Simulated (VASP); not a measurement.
# Al2O3 in VASP: a series of runs, part 2 of 2

VASP 6.6.1. The steps go on from the part before.

**3. Single point, PBE**

Input file INCAR:

```
PREC = Accurate
ENCUT = 520
EDIFF = 1E-6
ISMEAR = 0
SIGMA = 0.03
LREAL = F
LASPH = T
NELM = 120
ALGO = Normal
ISIF = 2
LWAVE = F
LCHARG = T
LDIPOL = T
IDIPOL = 3
DIPOL = 0.5 0.5 0.500
GGA = PE
LELF = T
LVHAR = T
LVACPOTAV = T
NBANDS = 64
GGA_COMPAT = F
NELMDL = -8
```

Input file KPOINTS:

```
regular mesh
0
Gamma
  6 6 1
```

Input file POSCAR:

```
Al2O3
1.0
    4.8110573598      0.0000000000      0.0000000000
   -2.4055286799      4.1664978926      0.0000000000
    0.0000000000      0.0000000000     22.2393886825
Al O
8 12
Direct
    0.3333333333      0.6666666667      0.3486408026
    1.0000000000      0.0000000000      0.3915668004
    0.6666666667      0.3333333333      0.4045221692
    0.3333333333      0.6666666667      0.4908401579
    0.0000000000      0.0000000000      0.5091598918
    0.6666666667      0.3333333333      0.5954777295
    0.3333333333      0.6666666667      0.6084332416
    0.0000000000      0.0000000000      0.6513593157
    0.6817901838      0.0255196977      0.3526643964
    0.9744803023      0.6562704860      0.3526643964
    0.3437295140      0.3182098162      0.3526643964
    1.0026635319      0.3128647968      0.4500322775
    0.6871352032      0.6897987351      0.4500322775
    0.3102012649     -0.0026635319      0.4500322775
    0.3306698876      0.3538019407      0.5499676872
    0.6461980593      0.9768679470      0.5499676872
    0.0231320530      0.6693301124      0.5499676872
    0.6515431827      0.6411469900      0.6473356026
    0.3588530100      0.0103961927      0.6473356026
    0.9896038073      0.3484568173      0.6473356026
```

Potentials or basis: VASP PAW PBE potentials, release 64 (Al, O).

Started as:

```console
cat potpaw_PBE.64/Al/POTCAR potpaw_PBE.64/O/POTCAR > POTCAR
mpirun -np 1 vasp_std > vasp.out
```

OUTCAR:

```text
PREC = Accurate
   ENCUT = 520
   EDIFF = 1E-6
   ISMEAR = 0
   LREAL = F
   LASPH = T
   NELM = 120
   ISIF = 2
   GGA = PE
   NELMDL = -8

 ion  position               nearest neighbor table
   1  0.333  0.667  0.349-  10 1.70   9 1.70  11 1.70   2 2.94   2 2.94   2 2.94   3 3.04   3 3.04
                             3 3.04   4 3.16
   2  0.000  0.000  0.392-   9 1.82  11 1.82  10 1.82  12 1.98  13 1.98  14 1.98   5 2.62   3 2.79
                             3 2.79   3 2.79   1 2.94   1 2.94   1 2.94
   3  0.667  0.333  0.405-  10 1.91   9 1.91  11 1.91  12 1.95  14 1.95  13 1.95   2 2.79   2 2.79
                             2 2.79   1 3.04   1 3.04   1 3.04
[... 752 lines left out ...]
  external PRESSURE =      24.2239975 kB  Pullay stress =       0.0000000 kB

 VOLUME and BASIS-vectors are now :
 -----------------------------------------------------------------------------
  energy-cutoff  :      520.00
  volume of cell :      445.79
      direct lattice vectors                 reciprocal lattice vectors
     4.811057360  0.000000000  0.000000000     0.207854516  0.120004861  0.000000000
    -2.405528680  4.166497893  0.000000000     0.000000000  0.240009722  0.000000000
     0.000000000  0.000000000 22.239388682     0.000000000  0.000000000  0.044965265

 POSITION                                       TOTAL-FORCE (eV/Angst)
 -----------------------------------------------------------------------------------
     -0.00000      2.77767      7.75356         0.000000     -0.000000     -0.043391
      0.00000      0.00000      8.70821         0.000000     -0.000000     -0.027145
      2.40553      1.38883      8.99633         0.000000     -0.000000     -0.017160
     -0.00000      2.77767     10.91599         0.000000     -0.000000     -0.007115
      0.00000      0.00000     11.32340         0.000000     -0.000000      0.007115
      2.40553      1.38883     13.24306         0.000000     -0.000000      0.017160
[... 12 lines left out ...]
      1.70145      0.04332     14.39635         0.017588      0.000338     -0.017621
      3.92282      1.45184     14.39635        -0.009087      0.015063     -0.017621
 -----------------------------------------------------------------------------------
    total drift:                               -0.000000      0.000000      0.033309

  FREE ENERGIE OF THE ION-ELECTRON SYSTEM (eV)
  ---------------------------------------------------
  free  energy   TOTEN  =      -145.7679219507 eV

  energy  without entropy=     -145.7679219507  energy(sigma->0) =     -145.76792195

 vacuum level on the upper side and lower side of the slab         4.812         4.811
```

OSZICAR:

```text
N       E                     dE             d eps       ncg     rms          rms(c)
DAV:   1     0.828380867752E+03    0.82838E+03   -0.44297E+04  1080   0.127E+03
DAV:   2    -0.548177821322E+02   -0.88320E+03   -0.84595E+03  1384   0.318E+02
DAV:   3    -0.162986778075E+03   -0.10817E+03   -0.10752E+03  1232   0.117E+02
DAV:   4    -0.165381621977E+03   -0.23948E+01   -0.23878E+01  1280   0.203E+01
[... 18 lines left out ...]
DAV:  23    -0.145767864723E+03   -0.13007E-03   -0.41013E-06  1000   0.674E-03    0.232E-03
DAV:  24    -0.145767911330E+03   -0.46608E-04   -0.22533E-06   856   0.620E-03    0.990E-04
DAV:  25    -0.145767920201E+03   -0.88710E-05   -0.33378E-07   760   0.285E-03    0.295E-04
DAV:  26    -0.145767921312E+03   -0.11102E-05   -0.69123E-08   752   0.845E-04    0.170E-04
DAV:  27    -0.145767921951E+03   -0.63901E-06   -0.24993E-08   736   0.426E-04
   1 F= -.14576792E+03 E0= -.14576792E+03  d E =-.280338E-18
```

stdout:

```text
POSCAR found type information on POSCAR AlO
 POSCAR found :  2 types and      20 ions
 scaLAPACK will be used
 -----------------------------------------------------------------------------
|                                                                             |
[... 26 lines left out ...]
|     field-free region was found. Please increase the size of  your cell     |
|     in the dimension of the dipole correction to obtain accurate            |
|     workfunction values.                                                    |
|                                                                             |
 -----------------------------------------------------------------------------
```

Run time: 9.5 min. Hardware: 1 thread of AMD EPYC 7R13, shared host; peak memory 0.55 GiB.

What came out:

```yaml
Free_energy: -145.7679 eV
Largest_force: 0.043 eV/Å
Band_gap_on_the_k_mesh: 4.74 eV (least direct gap 4.75 eV)
```

Forces in eV/Å, atoms in the order of the input:
```
Al   0.000  0.000 -0.043
Al   0.000  0.000 -0.027
Al   0.000  0.000 -0.017
Al   0.000  0.000 -0.007
Al   0.000  0.000  0.007
Al   0.000  0.000  0.017
Al   0.000  0.000  0.027
Al   0.000  0.000  0.043
O    0.009  0.015  0.018
O   -0.018  0.000  0.018
O    0.009 -0.015  0.018
O    0.000  0.000  0.002
O    0.000  0.000  0.002
O    0.000  0.000  0.002
O    0.000  0.000 -0.002
O    0.000  0.000 -0.002
O    0.000  0.000 -0.002
O   -0.009 -0.015 -0.018
O    0.018  0.000 -0.018
O   -0.009  0.015 -0.018
```
